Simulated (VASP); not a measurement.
SiSbAu2N3:

```
Si Sb Au N
1.0
     2.72966    1.57597    4.84589
    -2.72966    1.57597    4.84589
     0.00000   -3.15194    4.84589
Si Sb Au N
1 1 2 3
Cartesian
  0.0000 0.0000 7.2688
  0.0000 0.0000 0.0000
  0.0000 0.0000 12.2195
  0.0000 0.0000 2.3182
  1.7973 0.0000 7.2688
  -0.8986 1.5565 7.2688
  -0.8986 -1.5565 7.2688
```

The cell was generated, and may not be a known phase.

* Program: VASP 6.6.1
* Task: relaxation of cell and atoms
* Functional: PBE
* Potentials or basis: VASP PAW PBE potentials, release 64 (Si, Sb, Au, N)
* Cutoff: 600 eV
* k mesh: 3 × 3 × 3
* Occupations: gaussian, width 0.15 eV
* Spin: no spin polarisation

At the start: pressure 42.2 GPa; volume 17.87 Å³/atom.

**Question.** How do energy, volume and symmetry change on relaxing?

**Answer.** Over 10 steps the energy falls by 959.1 meV/atom and the volume is 23.01 Å³/atom (+28.8 %); space group R32 (No. 155, to 0.1 Å) before and after.

The path:
```tsv
step	energy change (eV)	largest force (eV/Å)	pressure (GPa)	volume (Å³)
1	0.0000	8.6901	42.17	125.08
2	-2.5449	1.4991	-9.39	230.98
3	-6.5198	0.5639	-4.34	168.41
4	-6.5686	0.8149	-3.23	165.28
5	-6.5820	1.0873	-1.96	162.16
6	-6.6465	1.1373	2.45	157.30
7	-6.7028	0.2188	0.48	159.20
8	-6.7028	0.2155	0.54	159.14
9	-6.7124	0.0895	0.08	160.30
10	-6.7140	0.0534	-0.20	161.06
```

Final structure:
```
CELL_PARAMETERS angstrom
2.94340 1.69937 5.36650
-2.94340 1.69937 5.36650
0.00000 -3.39874 5.36650
ATOMIC_POSITIONS crystal
Si 0.50000 0.50000 0.50000
Sb 0.00000 0.00000 0.00000
Au 0.83262 0.83262 0.83262
Au 0.16738 0.16738 0.16738
N 0.78592 0.21408 0.50000
N 0.50000 0.78592 0.21408
N 0.21408 0.50000 0.78592
```

Caveat: the k points lie up to 0.43 Å⁻¹ apart in the final cell; the volume moved by over 15 % at a fixed basis, so the end points are rough; the relaxation stopped at a loose force limit of 0.08 eV/Å, so its end isn't a converged minimum.

Run time: the PBE cell relaxation behind this (7 atoms in its input) took 8.2 min of wall time on one MPI rank of Intel Xeon 8481C. The command was `mpirun -np 1 vasp_std > vasp.out`. The host was shared, so the time is rough.
